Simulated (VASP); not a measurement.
A run of VASP 6.6.1 is set up as follows.

INCAR

```
  PREC = Accurate
  ENCUT = 820
  EDIFF = 1E-6
  ISMEAR = -1
  SIGMA = 0.05
  LREAL = F
  LASPH = T
  NELM = 120
  ALGO = Normal
  ISIF = 2
  LWAVE = F
  LCHARG = T
  GGA = PS
  LELF = T
  LVHAR = T
  NBANDS = 40
  GGA_COMPAT = F
```

Contents of KPOINTS:

```
regular mesh
0
Gamma
  10 10 6
```

File POSCAR:

```
CuO2
1.0
    1.4150583652     -4.4533291168      0.0000000000
    1.4150583652      4.4533291168      0.0000000000
    0.0000000000      0.0000000000      3.7341739965
Cu O
2 4
Direct
    0.1553383784      0.8446616216      0.7500000000
    0.8446616216      0.1553383784      0.2500000000
    0.8006380671      0.1993619329      0.7500000000
    0.1993619329      0.8006380671      0.2500000000
    0.5176187815      0.4823812185      0.7500000000
    0.4823812185      0.5176187815      0.2500000000
```

Potentials or basis: VASP PAW PBE potentials, release 64 (Cu_sv_GW, O).

The run is started by

```bash
$ cat potpaw_PBE.64/Cu_sv_GW/POTCAR potpaw_PBE.64/O/POTCAR > POTCAR
$ mpirun -np 1 vasp_std > vasp.out
```

Task: Estimate the pressure.

Result: 29.7 GPa.

Task: Estimate the band gap on the k mesh.

Result: Zero (bands 31 and 32 overlap by 1.30 eV).

Task: What does it give for the largest force?

Result: 0.021 eV/Å.

Forces on the atoms (eV/Å):
```
Cu   0.000  0.008  0.000
Cu   0.000 -0.008  0.000
O    0.000 -0.010  0.000
O    0.000  0.010  0.000
O    0.000  0.021  0.000
O    0.000 -0.021  0.000
```

Caveat: the cell stands under pressure; the PAW data sets were made with another functional, which shifts forces and pressure a little; semilocal functionals often make such compounds metallic where correlation or magnetic order opens a gap, which also shifts bond lengths. With open d or f shells a metallic result of PBEsol can be an artefact of self-interaction; +U or a hybrid may open a gap.

Timing: the PBEsol single point behind this (6 atoms in its input) took 30 min (wall time) on one MPI rank of AMD EPYC 7R43 (Zen 3). The host was shared with other jobs.
